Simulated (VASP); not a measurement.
# Cr (P6_3/mmc) in VASP: further runs

Cr is run at these levels: LDA; tasks: single point.

Program: VASP 6.6.1. These are calculated values, not measurements. Logs are shortened: lines on timing, memory, paths and dates and some standing lists are left out, and cuts for length are marked.

**1. The cell of the first run**

It takes space group P6_3/mmc (No. 194, hexagonal). Conventional cell: a = 2.477 Å, b = 2.477 Å, c = 8.727 Å, α = 90.00°, β = 90.00°, γ = 120.00°. Within 3.3 Å of Cr (site symmetry -3m) lie 12 Cr at 2.48 to 2.61 Å. Within 3.3 Å of Cr (site symmetry -6m2) lie 12 Cr at 2.48 to 2.61 Å.

This isn't the form of Cr at room conditions, which is bcc.

**2. Single point, LDA, collinear spin, ferromagnetic start (11.59 Å³/atom)**

Input file INCAR:

```
SYSTEM = Cr
PREC     = Accurate       ! precision mode
ENCUT    = 520            ! plane-wave cutoff, eV
EDIFF    = 1E-7           ! SCF threshold, eV
ISMEAR   = -1             ! smearing method
SIGMA    = 0.05           ! smearing width, eV
LREAL    = .FALSE.        ! projectors in reciprocal space
LASPH    = .TRUE.         ! aspherical terms in the spheres
NELM     = 150            ! most SCF steps
ALGO     = Normal         ! electronic algorithm
ISIF     = 2              ! what is computed and relaxed
LWAVE    = .FALSE.        ! write WAVECAR
LCHARG   = .TRUE.         ! write CHGCAR
ISPIN    = 2              ! spin polarisation
MAGMOM   = 1.5 1.5 1.5 1.5 ! initial moments
LORBIT   = 11             ! projections on sites
LMAXMIX  = 4              ! l up to which the mixer works
GGA      = CA             ! functional
LELF     = .TRUE.         ! ELF
LVHAR    = .TRUE.       
NBANDS   = 36             ! bands
```

Input file KPOINTS:

```
Automatic mesh
0
G
  17 17 4
  0 0 0
```

Input file POSCAR:

```
Cr
1.0
    2.4765297667      0.0000000000      0.0000000000
   -1.2382648834      2.1447376912      0.0000000000
    0.0000000000      0.0000000000      8.7270527512
Cr
4
Direct
    0.0000000000      0.0000000000      0.0000000000
    0.0000000000      0.0000000000      0.5000000000
    0.3333333333      0.6666666667      0.2500000000
    0.6666666667      0.3333333333      0.7500000000
```

Potentials or basis: VASP PAW LDA potentials, release 64 (Cr_pv).

On the command line:

```sh
$ cat potpaw_LDA.64/Cr_pv/POTCAR > POTCAR
$ mpirun -np 1 vasp_std > vasp.out
```

OUTCAR:

```text
SYSTEM = Cr
   PREC = Accurate
   ENCUT = 520
   EDIFF = 1E-7
   ISMEAR = -1
   LREAL = .FALSE.
   LASPH = .TRUE.
   NELM = 150
   ISIF = 2
   ISPIN = 2
   LORBIT = 11
   GGA = CA

 ion  position               nearest neighbor table
   1  0.000  0.000  0.000-   3 2.61   4 2.61   4 2.61   3 2.61   4 2.61   3 2.61
   2  0.000  0.000  0.500-   3 2.61   4 2.61   4 2.61   3 2.61   4 2.61   3 2.61
   3  0.333  0.667  0.250-   1 2.61   2 2.61   1 2.61   2 2.61   1 2.61   2 2.61
   4  0.667  0.333  0.750-   1 2.61   2 2.61   1 2.61   2 2.61   1 2.61   2 2.61

  LATTYP: Found a hexagonal cell.
 ALAT       =     2.4765297667
 C/A-ratio  =     3.5239038386

  Lattice vectors:

 A1 = (   2.4765297667,   0.0000000000,   0.0000000000)
 A2 = (  -1.2382648834,   2.1447376912,   0.0000000000)
 A3 = (   0.0000000000,   0.0000000000,   8.7270527512)

Analysis of symmetry for initial positions (statically):
=====================================================================
 Subroutine PRICEL returns:
 Original cell was already a primitive cell.

 Routine SETGRP: Setting up the symmetry group for a
 hexagonal supercell.

 Subroutine GETGRP returns: Found 24 space group operations
 (whereof 12 operations were pure point group operations)
 out of a pool of 24 trial point group operations.

The static configuration has the point symmetry D_3d.
 The point group associated with its full space group is D_6h.

Analysis of symmetry for dynamics (positions and initial velocities):
=====================================================================
 Subroutine PRICEL returns:
 Original cell was already a primitive cell.

 Routine SETGRP: Setting up the symmetry group for a
 hexagonal supercell.

 Subroutine GETGRP returns: Found 24 space group operations
 (whereof 12 operations were pure point group operations)
 out of a pool of 24 trial point group operations.

The dynamic configuration has the point symmetry D_3d.
 The point group associated with its full space group is D_6h.

Analysis of structural, dynamic, and magnetic symmetry:
=====================================================================
 Subroutine PRICEL returns:
 Original cell was already a primitive cell.

 Routine SETGRP: Setting up the symmetry group for a
 hexagonal supercell.

 Subroutine GETGRP returns: Found 24 space group operations
 (whereof 12 operations were pure point group operations)
 out of a pool of 24 trial point group operations.

The overall configuration has the point symmetry D_3d.
 The point group associated with its full space group is D_6h.

[... 129 lines left out ...]
   AEXX    =    0.0000 exact exchange contribution
   IVDW    =     0    specifies the selected vdW correction
   LEPSILON=     F    determine dielectric tensor
   LRPA    =     F    only Hartree local field effects (RPA)
 spin polarized calculation
  energy-cutoff  :      520.00
  volume of cell :       46.35
 maximum number of plane-waves:      1268
   NGX =  9   NGY =  9   NGZ = 33

 number of electron      47.9999995 magnetization       0.0004175

 Free energy of the ion-electron system (eV)
  ---------------------------------------------------
  ext. energy  EPLUGINS =         0.00000000
  ---------------------------------------------------
  free energy    TOTEN  =       -40.84394775 eV

  energy without entropy =      -40.79301923  energy(sigma->0) =      -40.81848349

 E-fermi :  10.5497     XC(G=0): -13.9634

 val. band max:       10.5491512463   @ k =   0.3529   0.1176   0.0000
 cond. band min:      10.5577938652   @ k =   0.3529  -0.0000   0.2500
 fundamental gap:      0.0086426188
 Fermi energy:        10.5496543747

 spin component 1

 k-point     1 :       0.0000    0.0000    0.0000
  band No.  band energies     occupation
      1     -32.3512      1.00000
      2     -31.9707      1.00000
      3     -31.9625      1.00000
      4     -31.5673      1.00000
      5     -31.4517      1.00000
      6     -31.4517      1.00000
[... 925 lines left out ...]
     35      13.5978      0.00000
     36      16.2718      0.00000

 [... further k-points ...]

 spin component 2

 k-point     1 :       0.0000    0.0000    0.0000
  band No.  band energies     occupation
      1     -32.3512      1.00000
      2     -31.9706      1.00000
      3     -31.9624      1.00000
      4     -31.5672      1.00000
      5     -31.4516      1.00000
      6     -31.4516      1.00000
[... 925 lines left out ...]
     35      13.5979      0.00000
     36      16.2656      0.00000

 [... further k-points ...]

------------------------ aborting loop because EDIFF is reached ----------------------------------------

  FORCE on cell =-STRESS in cart. coord.  units (eV):
  Direction    XX          YY          ZZ          XY          YZ          ZX
  --------------------------------------------------------------------------------------
  -------------------------------------------------------------------------------------
  Total       -2.9678092     -2.9678092     -2.7682396      0.0000000      0.0000000      0.0000000
  in kB     -102.5796516   -102.5796516    -95.6817095      0.0000000      0.0000000      0.0000000
  external PRESSURE =    -100.2803376 kB  Pullay stress =       0.0000000 kB

 VOLUME and BASIS-vectors are now :
 -----------------------------------------------------------------------------
  energy-cutoff  :      520.00
  volume of cell :       46.35
      direct lattice vectors                 reciprocal lattice vectors
     2.476529767  0.000000000  0.000000000     0.403790826  0.233128742  0.000000000
    -1.238264883  2.144737691  0.000000000     0.000000000  0.466257484  0.000000000
     0.000000000  0.000000000  8.727052751     0.000000000  0.000000000  0.114586222

 POSITION                                       TOTAL-FORCE (eV/Angst)
 -----------------------------------------------------------------------------------
      0.00000      0.00000      0.00000         0.000000     -0.000000      0.000000
      0.00000      0.00000      4.36353         0.000000     -0.000000      0.000000
     -0.00000      1.42983      2.18176         0.000000      0.000000     -0.000000
      1.23826      0.71491      6.54529        -0.000000     -0.000000     -0.000000
 -----------------------------------------------------------------------------------
    total drift:                                0.000000     -0.000000      0.000000

  FREE ENERGIE OF THE ION-ELECTRON SYSTEM (eV)
  ---------------------------------------------------
  free  energy   TOTEN  =       -40.8439477546 eV

  energy  without entropy=      -40.7930192346  energy(sigma->0) =      -40.81848349

 total charge

# of ion       s       p       d       tot
------------------------------------------
    1        0.437   6.380   4.263  11.081
    2        0.437   6.380   4.263  11.081
    3        0.438   6.381   4.258  11.077
    4        0.438   6.381   4.258  11.077
--------------------------------------------------
tot          1.751  25.522  17.041  44.314

 magnetization (x)

# of ion       s       p       d       tot
------------------------------------------
    1        0.000   0.000   0.000   0.000
    2        0.000   0.000   0.000   0.000
    3       -0.000   0.000   0.000   0.000
    4       -0.000   0.000   0.000   0.000
--------------------------------------------------
tot         -0.000   0.000   0.000   0.000
```

OSZICAR:

```text
N       E                     dE             d eps       ncg     rms          rms(c)
DAV:   1     0.600471681335E+03    0.60047E+03   -0.26227E+04 14256   0.167E+03
DAV:   2    -0.150803599773E+02   -0.61555E+03   -0.59133E+03 14368   0.510E+02
DAV:   3    -0.455522699743E+02   -0.30472E+02   -0.28767E+02 15076   0.133E+02
DAV:   4    -0.462239259419E+02   -0.67166E+00   -0.66748E+00 16260   0.186E+01
DAV:   5    -0.462467855241E+02   -0.22860E-01   -0.22829E-01 19520   0.295E+00    0.243E+01
DAV:   6    -0.403981832711E+02    0.58486E+01   -0.31350E+01 14512   0.462E+01    0.557E+00
DAV:   7    -0.408876329289E+02   -0.48945E+00   -0.12408E+00 15304   0.123E+01    0.604E+00
DAV:   8    -0.409178188761E+02   -0.30186E-01   -0.16455E+00 15988   0.136E+01    0.568E+00
DAV:   9    -0.407629996129E+02    0.15482E+00   -0.36014E-01 16464   0.707E+00    0.199E+00
DAV:  10    -0.408321845666E+02   -0.69185E-01   -0.40513E-02 17700   0.149E+00    0.685E-01
DAV:  11    -0.408424564562E+02   -0.10272E-01   -0.40345E-03 19444   0.440E-01    0.308E-01
DAV:  12    -0.408437854047E+02   -0.13289E-02   -0.95191E-04 17684   0.315E-01    0.140E-01
DAV:  13    -0.408439463004E+02   -0.16090E-03   -0.14115E-04 18568   0.101E-01    0.527E-02
DAV:  14    -0.408439453456E+02    0.95478E-06   -0.26397E-05 16144   0.554E-02    0.222E-02
DAV:  15    -0.408439474405E+02   -0.20949E-05   -0.54239E-06 20292   0.197E-02    0.642E-03
DAV:  16    -0.408439477157E+02   -0.27517E-06   -0.66336E-07 13528   0.881E-03    0.297E-03
DAV:  17    -0.408439477546E+02   -0.38954E-07   -0.57432E-08  8640   0.259E-03
   1 F= -.40843948E+02 E0= -.40818483E+02  d E =-.509285E-01  mag=     0.0001
```

stdout:

```text
POSCAR found type information on POSCAR Cr
 POSCAR found :  1 types and       4 ions
 scaLAPACK will be used
 LDA part: xc-table for (Slater(with rela. corr.)+CA(PZ))
 , standard interpolation
 POSCAR, INCAR and KPOINTS ok, starting setup
 FFT: planning ... GRIDC
 FFT: planning ... GRID_SOFT
 FFT: planning ... GRID
 WAVECAR not read
 entering main loop
```

Wall time 7.1 min (1 thread of AMD EPYC (Zen 3), shared host); peak memory 0.28 GiB.

Results:

```yaml
Free_energy: -40.8439 eV
Pressure: -10.0 GPa
Band_gap_on_the_k_mesh: zero (filled and empty bands overlap)
Net_moment: 0.00 μB per cell
Valence_electrons_inside_the_program's_atomic_spheres: Cr 11.08
```

Stress tensor (GPa, compression positive):
```
-10.26   0.00   0.00
  0.00 -10.26   0.00
  0.00   0.00  -9.57
```

Levels at points of the mesh, in eV from the Fermi level:
Spin up:
```
           k point  band 20  band 21  band 22  band 23  band 24  band 25  band 26  band 27  band 28  band 29
(0.00, 0.00, 0.00)    -0.48    -0.48    -0.38    -0.38    -0.21    -0.21    -0.09    -0.09     0.07     1.14
(0.00, 0.00, 0.50)    -0.91    -0.40    -0.40    -0.40    -0.40    -0.20    -0.20    -0.20    -0.20     1.33
```
Spin down:
| k point | band 21 | band 22 | band 23 | band 24 | band 25 | band 26 | band 27 | band 28 |
| --- | --- | --- | --- | --- | --- | --- | --- | --- |
| (0.00, 0.00, 0.00) | -0.48 | -0.38 | -0.38 | -0.21 | -0.21 | -0.09 | -0.09 | 0.07 |
| (0.00, 0.00, 0.50) | -0.40 | -0.40 | -0.40 | -0.40 | -0.20 | -0.20 | -0.20 | -0.20 |

Caveat: the cell stands under tension; the moments typed at the start vanished in this run.

**3. Single point, LDA, collinear spin, antiferromagnetic start (12.03 Å³/atom)**

This run uses another cell than the first one, of 12.03 Å³/atom.

Input file INCAR:

```
ALGO = Normal
EDIFF = 1E-6
ENCUT = 520
ISIF = 2
ISMEAR = -1
ISPIN = 2
LASPH = T
LCHARG = F
LMAXMIX = 4
LORBIT = 11
LREAL = F
LWAVE = F
MAGMOM = 1.5 1.5 -1.5 -1.5
NBANDS = 36
NELM = 150
PREC = Accurate
SIGMA = 0.05
```

Input file KPOINTS:

```
k-points
0
Gamma
  17 17 4
```

Input file POSCAR:

```
Cr
1.0
    2.5078815565      0.0000000000      0.0000000000
   -1.2539407783      2.1718891376      0.0000000000
    0.0000000000      0.0000000000      8.8375334630
Cr
4
Direct
    0.0000000000      1.0000000000      0.0000000000
    0.0000000000      1.0000000000      0.5000000000
    0.3333333333      0.6666666667      0.2500000000
    0.6666666667      0.3333333333      0.7500000000
```

Potentials or basis: VASP PAW LDA potentials, release 64 (Cr_pv).

On the command line:

```sh
$ cat potpaw_LDA.64/Cr_pv/POTCAR > POTCAR
$ mpirun -np 1 vasp_std > vasp.out
```

Wall time 5.6 min (1 thread of Intel Xeon (Emerald Rapids), shared host); peak memory 0.32 GiB.

The run converged. Its results:

```
Free energy                                           : -40.6866 eV
Pressure                                              : -18.3 GPa
Band gap on the k mesh                                : zero (filled and empty bands overlap)
Net moment                                            : 0.01 μB per cell
Valence electrons inside the program's atomic spheres : Cr 11.00
```

Stress tensor (GPa, compression positive):
```
-18.77   0.00   0.00
  0.00 -18.77   0.00
  0.00   0.00 -17.24
```

Levels at points of the mesh, in eV from the Fermi level:
Spin up:
| k point | band 22 | band 23 | band 24 | band 25 | band 26 | band 27 |
| --- | --- | --- | --- | --- | --- | --- |
| (0.00, 0.00, 0.00) | -0.35 | -0.35 | -0.19 | -0.19 | -0.08 | -0.08 |
| (0.00, 0.00, 0.50) | -0.37 | -0.37 | -0.37 | -0.18 | -0.18 | -0.18 |
Spin down:
```tsv
k point	band 20	band 21	band 22	band 23	band 24	band 25	band 26	band 27	band 28	band 29
(0.00, 0.00, 0.00)	-0.44	-0.44	-0.35	-0.35	-0.19	-0.19	-0.08	-0.08	0.02	1.09
(0.00, 0.00, 0.50)	-0.91	-0.37	-0.37	-0.37	-0.37	-0.18	-0.18	-0.18	-0.18	1.26
```

Caveat: the cell stands under tension; the moments typed at the start vanished in this run.
